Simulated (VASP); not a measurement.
# SnO in VASP: a series of runs

Runs on SnO. Level: PBE+D3(BJ). Tasks: single point.

Program: VASP 6.6.1. These are calculated values, not measurements. Logs are shortened: lines on timing, memory, paths and dates and some standing lists are left out, and cuts for length are marked.

**1. The cell of the first run**

The typed cell holds 4 atoms: a = 3.831 Å, b = 3.833 Å, c = 4.775 Å, α = 90.06°, β = 90.01°, γ = 90.03°.

**2. Single point, PBE+D3(BJ)**

INCAR

```
  PREC = Accurate
  ENCUT = 600
  EDIFF = 1E-6
  ISMEAR = 0
  SIGMA = 0.1
  LREAL = False
  LASPH = True
  NELM = 120
  ALGO = Normal
  ISIF = 2
  LWAVE = False
  LCHARG = True
  GGA = PE
  IVDW = 12
  LELF = True
  LVHAR = True
  NBANDS = 28
  GGA_COMPAT = False
```

KPOINTS

```
regular mesh
0
Gamma
  6 6 4
```

POSCAR

```
SnO
1.0
    3.8308394399      0.0217304091     -0.0098099756
   -0.0236245000      3.8325314800      0.0297158018
    0.0116903417     -0.0416586315      4.7744977499
Sn O
2 2
Direct
    0.5106862730     -0.0140804183      0.2461524524
    0.0106463669      0.4854063520      0.7593109776
    0.0106305619     -0.0143324135      0.0026328570
    0.5106469721      0.4855903736      0.0028233397
```

Potentials or basis: VASP PAW PBE potentials, release 64 (Sn_d, O).

Started as:

```
> cat potpaw_PBE.64/Sn_d/POTCAR potpaw_PBE.64/O/POTCAR > POTCAR
> mpirun -np 1 vasp_std > vasp.out
```

OUTCAR:

```text
PREC = Accurate
   ENCUT = 600
   EDIFF = 1E-6
   ISMEAR = 0
   LREAL = False
   LASPH = True
   NELM = 120
   ISIF = 2
   GGA = PE
   IVDW = 12
 IVDW          = 12

 ion  position               nearest neighbor table
   1  0.511  0.986  0.246-   3 2.24   3 2.24   4 2.24   4 2.24   2 3.57   2 3.57   2 3.57   2 3.57
                             2 3.65   2 3.65   2 3.66   2 3.66
   2  0.011  0.485  0.759-   4 2.24   4 2.24   3 2.24   3 2.24   1 3.57   1 3.57   1 3.57   1 3.57
                             1 3.65   1 3.65   1 3.66   1 3.66
   3  0.011  0.986  0.003-   1 2.24   1 2.24   2 2.24   2 2.24
   4  0.511  0.486  0.003-   2 2.24   2 2.24   1 2.24   1 2.24

  LATTYP: Found a triclinic cell.
 ALAT       =     3.8309136326
 B/A-ratio  =     1.4149086706
 C/A-ratio  =     1.8842681263
 COS(alpha) =     0.0000321413
 COS(beta)  =     0.5303314227
 COS(gamma) =     0.7071210968

  Lattice vectors:

 A1 = (  -3.8308394399,  -0.0217304091,   0.0098099756)
 A2 = (  -3.8544639399,   3.8108010709,   0.0395257774)
 A3 = (  -3.8189052816,  -3.8126032576,  -4.7944035761)

Analysis of symmetry for initial positions (statically):
=====================================================================
 Subroutine PRICEL returns:
 Original cell was already a primitive cell.

 Routine SETGRP: Setting up the symmetry group for a
 triclinic supercell.

 Subroutine GETGRP returns: Found  1 space group operations
 (whereof  1 operations were pure point group operations)
 out of a pool of  2 trial point group operations.

The static configuration has the point symmetry C_1 .

Analysis of symmetry for dynamics (positions and initial velocities):
=====================================================================
 Subroutine PRICEL returns:
 Original cell was already a primitive cell.

 Routine SETGRP: Setting up the symmetry group for a
 triclinic supercell.

 Subroutine GETGRP returns: Found  1 space group operations
 (whereof  1 operations were pure point group operations)
 out of a pool of  2 trial point group operations.

The dynamic configuration has the point symmetry C_1 .

 Subroutine INISYM returns: Found  1 space group operations
 (whereof  1 operations are pure point group operations),
 and found     1 'primitive' translations

----------------------------------------------------------------------------------------

                                     Primitive cell

  volume of cell :      70.1059

  direct lattice vectors                    reciprocal lattice vectors
     3.830839440  0.021730409 -0.009809976     0.261028637  0.001613880 -0.000625046
    -0.023624500  3.832531480  0.029715802    -0.001474100  0.260897380  0.002280001
     0.011690342 -0.041658632  4.774497750     0.000545500 -0.001620473  0.209430639

  length of vectors
     3.830913633  3.832719490  4.774693799     0.261034375  0.260911507  0.209437619

  position of ions in fractional coordinates (direct lattice)
     0.510686273  0.985919582  0.246152452
     0.010646367  0.485406352  0.759310978
     0.010630562  0.985667586  0.002632857
     0.510646972  0.485590374  0.002823340

  ion indices of the primitive-cell ions
   primitive index   ion index
                 1           1
                 2           2
                 3           3
                 4           4

----------------------------------------------------------------------------------------

 KPOINTS: regular mesh

Automatic generation of k-mesh.
 Grid dimensions read from file:
 generate k-points for:    6    6    4

 Generating k-lattice:

  Cartesian coordinates                     Fractional coordinates (reciprocal lattice)
     0.043504773  0.000268980 -0.000104174     0.166666667 -0.000000000  0.000000000
    -0.000245683  0.043482897  0.000380000    -0.000000000  0.166666667  0.000000000
     0.000136375 -0.000405118  0.052357660     0.000000000 -0.000000000  0.250000000

  Length of vectors
     0.043505729  0.043485251  0.052359405

  Shift w.r.t. Gamma in fractional coordinates (k-lattice)
     0.000000000  0.000000000  0.000000000

 Subroutine IBZKPT returns following result:
 ===========================================

 Found     76 irreducible k-points:

 Following reciprocal coordinates:
            Coordinates               Weight
  0.000000  0.000000  0.000000      1.000000
  0.166667 -0.000000 -0.000000      2.000000
  0.333333 -0.000000  0.000000      2.000000
  0.500000  0.000000 -0.000000      1.000000
  0.000000  0.166667  0.000000      2.000000
  0.166667  0.166667  0.000000      2.000000
[... 16 lines left out ...]
  0.333333 -0.000000  0.250000      2.000000
  0.500000 -0.000000  0.250000      2.000000
 [... further k-points ...]
   k-points           NKPTS =     76   k-points in BZ     NKDIM =     76   number of bands    NBANDS=     28
   number of dos      NEDOS =    301   number of ions     NIONS =      4
   total plane-waves  NPLWV =  40960
   dimension x,y,z NGX =    32 NGY =   32 NGZ =   40
   dimension x,y,z NGXF=    64 NGYF=   64 NGZF=   80
   ions per type =               2   2
   NGX,Y,Z   is equivalent  to a cutoff of  13.89, 13.88, 13.93 a.u.
   NGXF,Y,Z  is equivalent  to a cutoff of  27.77, 27.76, 27.85 a.u.
 SYSTEM =  unknown system
   PREC   = accura    normal or accurate (medium, high low for compatibility)
   ISTART =      0    job   : 0-new  1-cont  2-samecut
   ICHARG =      2    charge: 1-file 2-atom 10-const
   ISPIN  =      1    spin polarized calculation?
   LNONCOLLINEAR =      F non collinear calculations
   LSORBIT =      F    spin-orbit coupling
   LASPH  =      T    aspherical Exc in radial PAW
   ENCUT  =  600.0 eV  44.10 Ry    6.64 a.u.   7.65  7.65  9.54*2*pi/ulx,y,z
   NELM   =    120;   NELMIN=  2; NELMDL= -5     # of ELM steps
   EDIFF  = 0.1E-05   stopping-criterion for ELM
   LREAL  =      F    real-space projection
   EDIFFG = 0.1E-04   stopping-criterion for IOM
   NSW    =      0    number of steps for IOM
   IBRION =     -1    ionic relax: 0-MD 1-quasi-New 2-CG
   NFREE  =      0    steps in history (QN), initial steepest desc. (CG)
   ISIF   =      2    stress and relaxation
   ISYM   =      2    0-nonsym 1-usesym 2-fastsym
   POTIM  = 0.5000    time-step for ionic-motion
   TEBEG  =    0.0;   TEEND  =   0.0 temperature during run
   PSTRESS=    0.0 pullay stress
   NELECT =      40.0000    total number of electrons
   NUPDOWN=      -1.0000    fix difference up-down
   EMIN   =  10.00;   EMAX   =-10.00  energy-range for DOS
   EFERMI =   0.00;   METHOD = LEGACY
   ISMEAR =     0;   SIGMA  =   0.10  broadening in eV -4-tet -1-fermi 0-gaus
   EFERMI_NEDOS =   21; number of points for ismear=-14 and -15
   IALGO  =     38    algorithm
   IMIX   =      4    mixing-type and parameters
     AMIX     =   0.40;   BMIX     =  1.00
     AMIX_MAG =   1.60;   BMIX_MAG =  1.00
  volume/ion in A,a.u.               =      17.53       118.27
  Fermi-wavevector in a.u.,A,eV,Ry     =   1.357823  2.565914 25.084848  1.843684
  Thomas-Fermi vector in A             =   2.484709
   LORBIT       =      0    0 simple, 1 ext, 2 COOP (PROOUT), +10 PAW based schemes
   GGA     = PE    functional components
   LHFCALC =     F    Hartree Fock is set to
   AEXX    =    0.0000 exact exchange contribution
   IVDW    =    12    specifies the selected vdW correction
   LEPSILON=     F    determine dielectric tensor
   LRPA    =     F    only Hartree local field effects (RPA)
 non-spin polarized calculation
 Gauss-broadening in eV      SIGMA  =   0.10
  energy-cutoff  :      600.00
  volume of cell :       70.11
 maximum number of plane-waves:      2357
 NGX is ok and might be reduce to    32

 number of electron      40.0000004 magnetization

 Free energy of the ion-electron system (eV)
  ---------------------------------------------------
  ext. energy  EPLUGINS =         0.00000000
  ---------------------------------------------------
  free energy    TOTEN  =       -22.69491169 eV

  energy without entropy =      -22.69292001  energy(sigma->0) =      -22.69391585

 E-fermi :   7.0909     XC(G=0): -10.2744

 val. band max:        7.0877385551   @ k =   0.5000   0.5000   0.0000
 cond. band min:       7.1001871524   @ k =   0.0000   0.0000   0.0000
 fundamental gap:      0.0124485974
 Fermi energy:         7.0909168246

 k-point     1 :       0.0000    0.0000    0.0000
  band No.  band energies     occupation
      1     -14.8406      2.00000
      2     -14.4495      2.00000
      3     -14.4491      2.00000
      4     -14.4413      2.00000
      5     -14.4095      2.00000
      6     -14.4015      2.00000
[... 20 lines left out ...]
     27      13.7602      0.00000
     28      14.1749      0.00000

 k-point     2 :       0.1667   -0.0000   -0.0000
  band No.  band energies     occupation
      1     -14.8253      2.00000
      2     -14.4511      2.00000
      3     -14.4444      2.00000
      4     -14.4420      2.00000
      5     -14.4105      2.00000
      6     -14.4071      2.00000
[... 20 lines left out ...]
     27      14.0144      0.00000
     28      15.9831      0.00000

 k-point     3 :       0.3333   -0.0000    0.0000
  band No.  band energies     occupation
      1     -14.7832      2.00000
      2     -14.5881      2.00000
      3     -14.4298      2.00000
      4     -14.4242      2.00000
      5     -14.4112      2.00000
      6     -14.4075      2.00000
[... 20 lines left out ...]
     27      14.4813      0.00000
     28      17.1681      0.00000

 k-point     4 :       0.5000    0.0000   -0.0000
  band No.  band energies     occupation
      1     -14.7089      2.00000
      2     -14.7087      2.00000
      3     -14.4130      2.00000
      4     -14.4129      2.00000
      5     -14.4115      2.00000
      6     -14.4115      2.00000
[... 578 lines left out ...]
     27      14.6540      0.00000
     28      16.0722      0.00000

 k-point    23 :       0.3333   -0.0000    0.2500
  band No.  band energies     occupation
      1     -14.7837      2.00000
      2     -14.6053      2.00000
      3     -14.4418      2.00000
      4     -14.4172      2.00000
      5     -14.4152      2.00000
      6     -14.4092      2.00000
[... 20 lines left out ...]
     27      15.2702      0.00000
     28      17.4075      0.00000

 k-point    24 :       0.5000   -0.0000    0.2500
  band No.  band energies     occupation
      1     -14.7185      2.00000
      2     -14.7184      2.00000
      3     -14.4342      2.00000
      4     -14.4342      2.00000
      5     -14.4081      2.00000
      6     -14.4081      2.00000
[... 20 lines left out ...]
     27      16.1431      0.00000
     28      16.1440      0.00000

 [... further k-points ...]

------------------------ aborting loop because EDIFF is reached ----------------------------------------

 Edisp (eV)   -0.93886

 E8    (eV) :    -0.4074

  FORCE on cell =-STRESS in cart. coord.  units (eV):
  Direction    XX          YY          ZZ          XY          YZ          ZX
  --------------------------------------------------------------------------------------
  -------------------------------------------------------------------------------------
  Total       0.05370     0.05142    -0.00666     0.01837     0.01204     0.00255
  in kB       1.22725     1.17517    -0.15211     0.41977     0.27512     0.05821
  external pressure =        0.75 kB  Pullay stress =        0.00 kB

 VOLUME and BASIS-vectors are now :
 -----------------------------------------------------------------------------
  energy-cutoff  :      600.00
  volume of cell :       70.11
      direct lattice vectors                 reciprocal lattice vectors
     3.830839440  0.021730409 -0.009809976     0.261028637  0.001613880 -0.000625046
    -0.023624500  3.832531480  0.029715802    -0.001474100  0.260897380  0.002280001
     0.011690342 -0.041658632  4.774497750     0.000545500 -0.001620473  0.209430639

 POSITION                                       TOTAL-FORCE (eV/Angst)
 -----------------------------------------------------------------------------------
      1.93594      3.77941      1.19954         0.000325     -0.001887      0.077751
      0.03819      1.82893      3.63965        -0.000854      0.000753     -0.077592
      0.01747      3.77772      0.04176         0.000223      0.000437     -0.000045
      1.94477      1.87202      0.02290         0.000306      0.000697     -0.000114
 -----------------------------------------------------------------------------------
    total drift:                                0.000486     -0.000510      0.000488

  FREE ENERGIE OF THE ION-ELECTRON SYSTEM (eV)
  ---------------------------------------------------
  free  energy   TOTEN  =       -23.6337679206 eV

  energy  without entropy=      -23.6317762346  energy(sigma->0) =      -23.63277208
```

Wall time 95 s (1 thread of Oxide Virtual Turin-like, shared host); peak memory 0.27 GiB.

What came out:

```
Free energy                : -23.6338 eV
Pressure                   : 0.1 GPa
Largest force              : 0.078 eV/Å
Band gap on the k mesh     : zero (bands 20 and 21 overlap by 0.01 eV)
Dispersion energy per atom : -0.235 eV
```

Forces on the atoms (eV/Å):
```
Sn   0.000 -0.002  0.078
Sn  -0.001  0.001 -0.078
O    0.000  0.000  0.000
O    0.000  0.001  0.000
```

Stress tensor (GPa, compression positive):
```
 0.12  0.04  0.01
 0.04  0.12  0.03
 0.01  0.03 -0.02
```

Caveat: semilocal functionals underestimate gaps, and a narrow one can read as zero; spin-orbit coupling is left out, which moves the levels of the heavy elements.

**3. Single point, PBE+D3(BJ)**

This run uses another cell than the first one, of 17.44 Å³/atom.

INCAR

```
SYSTEM = SnO
  PREC = Accurate
  ENCUT = 600
  EDIFF = 1E-6
  ISMEAR = -1
  SIGMA = 0.15
  LREAL = .FALSE.
  LASPH = .TRUE.
  NELM = 120
  ALGO = Normal
  ISIF = 2
  LWAVE = .FALSE.
  LCHARG = .TRUE.
  GGA = PE
  IVDW = 12
  LELF = .TRUE.
  LVHAR = .TRUE.
  NBANDS = 28
  GGA_COMPAT = .FALSE.
```

KPOINTS

```
regular mesh
0
G
  12 12 10
  0 0 0
```

POSCAR

```
SnO
1.0
    3.8324033408      0.0227170595     -0.0094940761
   -0.0226444993      3.8333842620      0.0316135980
    0.0119936595     -0.0390821451      4.7469878393
Sn O
2 2
Direct
    0.5106519192     -0.0143523766      0.2472607391
    0.0106531678      0.4856443235      0.7581990742
    0.0106526080     -0.0143538384      0.0026721886
    0.5106524789      0.4856457854      0.0027876247
```

Potentials or basis: VASP PAW PBE potentials, release 64 (Sn_d, O).

Started as:

```
> cat potpaw_PBE.64/Sn_d/POTCAR potpaw_PBE.64/O/POTCAR > POTCAR
> mpirun -np 1 vasp_std > vasp.out
```

Run time: 10 min. Hardware: 1 thread of Oxide Virtual Turin-like, shared host; peak memory 0.61 GiB.

It converged, with:

```yaml
Free_energy: -23.6390 eV
Pressure: 0.1 GPa
Largest_force: 0.077 eV/Å
Band_gap_on_the_k_mesh: zero (bands 20 and 21 overlap by 0.04 eV)
Dispersion_energy_per_atom: -0.236 eV
```

Forces in eV/Å, atoms in the order of the input:
```
Sn   0.000 -0.001  0.077
Sn   0.000  0.001 -0.077
O    0.000  0.000  0.000
O    0.000  0.000  0.000
```

Levels at points of the mesh, in eV from the Fermi level:
| k point | band 16 | band 17 | band 18 | band 19 | band 20 | band 21 | band 22 | band 23 | band 24 | band 25 |
| --- | --- | --- | --- | --- | --- | --- | --- | --- | --- | --- |
| (0.00, 0.00, 0.00) | -6.28 | -3.53 | -3.23 | -3.23 | -0.17 | 2.01 | 4.33 | 4.34 | 4.55 | 5.71 |
| (0.50, 0.00, 0.00) | -5.00 | -4.87 | -4.87 | -2.86 | -2.86 | 3.13 | 3.13 | 5.62 | 5.62 | 5.99 |
| (0.00, 0.50, 0.00) | -5.00 | -4.87 | -4.87 | -2.86 | -2.86 | 3.13 | 3.13 | 5.62 | 5.62 | 5.99 |
| (0.50, 0.50, 0.00) | -5.11 | -2.58 | -2.58 | -2.04 | -2.04 | -0.20 | -0.20 | 4.37 | 4.37 | 7.31 |
| (0.00, 0.00, 0.50) | -3.61 | -3.24 | -3.24 | -3.15 | -2.27 | 1.56 | 2.62 | 2.63 | 3.39 | 7.93 |
| (0.50, 0.00, 0.50) | -5.52 | -4.82 | -4.82 | -1.85 | -1.85 | 2.54 | 2.54 | 5.09 | 5.09 | 6.60 |
| (0.00, 0.50, 0.50) | -5.52 | -4.82 | -4.82 | -1.85 | -1.85 | 2.54 | 2.54 | 5.09 | 5.09 | 6.60 |
| (0.50, 0.50, 0.50) | -5.65 | -2.93 | -2.93 | -2.58 | -2.58 | 2.15 | 2.15 | 4.08 | 4.08 | 5.45 |

Caveat: semilocal functionals underestimate gaps, and a narrow one can read as zero; spin-orbit coupling is left out, which moves the levels of the heavy elements.

The gap in the log of VASP goes by the Fermi energy; the results here count the filled bands.